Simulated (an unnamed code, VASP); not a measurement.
## Al2HCl: VASP beside the unnamed code

Contents of INCAR:

```
ALGO     = Normal         # electronic algorithm
EDIFF    = 1E-7           # SCF threshold, eV
EDIFFG   = -0.04          # ionic threshold
ENCUT    = 600            # plane-wave cutoff, eV
GGA      = PE             # functional
IBRION   = 2              # ionic algorithm
ISIF     = 3              # what is computed and relaxed
ISMEAR   = 0              # smearing method
LASPH    = T              # aspherical terms in the spheres
LCHARG   = F              # write CHGCAR
LREAL    = F              # projectors in reciprocal space
LWAVE    = F              # write WAVECAR
NELM     = 60             # most SCF steps
NSW      = 90             # ionic steps
PREC     = Accurate       # precision mode
SIGMA    = 0.1            # smearing width, eV
```

The input KPOINTS:

```
k-points
0
Gamma
  6 4 4
```

Contents of POSCAR:

```
Al2HCl
1.0
    2.9182018300      0.0000000000      0.0000000000
    0.0000000000      4.5232128300      0.0000000000
    0.0000000000      0.0000000000      5.0544738300
Al H Cl
4 2 2
Direct
    0.0000000000      0.7500000000      0.7500000000
    0.5000000000      0.7500000000      0.2500000000
    0.0000000000      0.2500000000      0.7500000000
    0.5000000000      0.2500000000      0.2500000000
    0.5000000000      0.5000000000      0.9166666700
    0.0000000000      0.0000000000      0.0833333300
    0.0000000000      0.5000000000      0.4166666700
    0.5000000000      0.0000000000      0.5833333300
```

Input for the unnamed code:

```yaml
crystal:
  lattice:
    - [2.91820183, 0.0, 0.0]
    - [0.0, 4.52321283, 0.0]
    - [0.0, 0.0, 5.05447383]
  atoms:
    - { symbol: Al, position: [0.0, 0.75, 0.75] }
    - { symbol: Al, position: [0.5, 0.75, 0.25] }
    - { symbol: Al, position: [0.0, 0.25, 0.75] }
    - { symbol: Al, position: [0.5, 0.25, 0.25] }
    - { symbol: H, position: [0.5, 0.5, 0.91666667] }
    - { symbol: H, position: [0.0, 0.0, 0.08333333] }
    - { symbol: Cl, position: [0.0, 0.5, 0.41666667] }
    - { symbol: Cl, position: [0.5, 0.0, 0.58333333] }
basis:
  ecutwfc: 420
kpoints:
  mp_grid: { grid: [6, 4, 4] }
hamiltonian:
  xc: pbe
scf:
  occupations: { method: gaussian, width: 0.1 }
  lower_state_search: "off"
output:
  forces: true
  stress: true
  eigenvalues: true
relax:
  adjacent_minimum: "off"
  f_tol: 0.04
  max_steps: 70
  cell: { stress_tol: 0.4 }
```

Alike in both runs: task relaxation of cell and atoms; functional PBE; k mesh 6 × 4 × 4; occupations gaussian, width 0.1 eV; no spin polarisation.

|  | VASP | unnamed code |
| --- | --- | --- |
| version | VASP 6.6.1 | unnamed code |
| potentials or method | VASP PAW PBE potentials, release 64 (Al, H, Cl), cutoff 600 eV | scalar-relativistic, plane waves, PAW |
| valence electrons in the cell | 28 | 28 |

The unnamed code gave:

* gap on the k mesh at the Fermi level, each at its own relaxed structure (eV): none
* relaxed volume (Å³/atom): 19.09
* relaxed cell length with the largest relative difference (Å): 8.345

**Question.** Estimate VASP's values.

**Answer.** gap on the k mesh at the Fermi level, each at its own relaxed structure (eV): none; relaxed volume (Å³/atom): 17.86; relaxed cell length with the largest relative difference (Å): 7.810.

A gap of «none» marks a metal or a gap that the smearing closes. One of these differences is far larger than is usual between the two programs; its cause wasn't traced.

Noted on VASP's run: the volume moved by over 15 %.

Run times:

|  | VASP | unnamed code |
| --- | --- | --- |
| wall time | not given | 205 s |
| run on | 1 core | 1 thread |
| processor | virtual AMD Turin | Arm Neoverse N1 |
| launch command | `mpirun -np 1 vasp_std > vasp.out` | `dft run input.yaml --threads 1 --pin off --max-ram 2048MiB --backend cpu --events-out ev --progress --plain --runs-dir out` |

Each time is that of a single run on a host shared with other jobs, which can slow it. The unnamed code's time covers its whole relaxation, of 23 steps. The unnamed code was a development build.
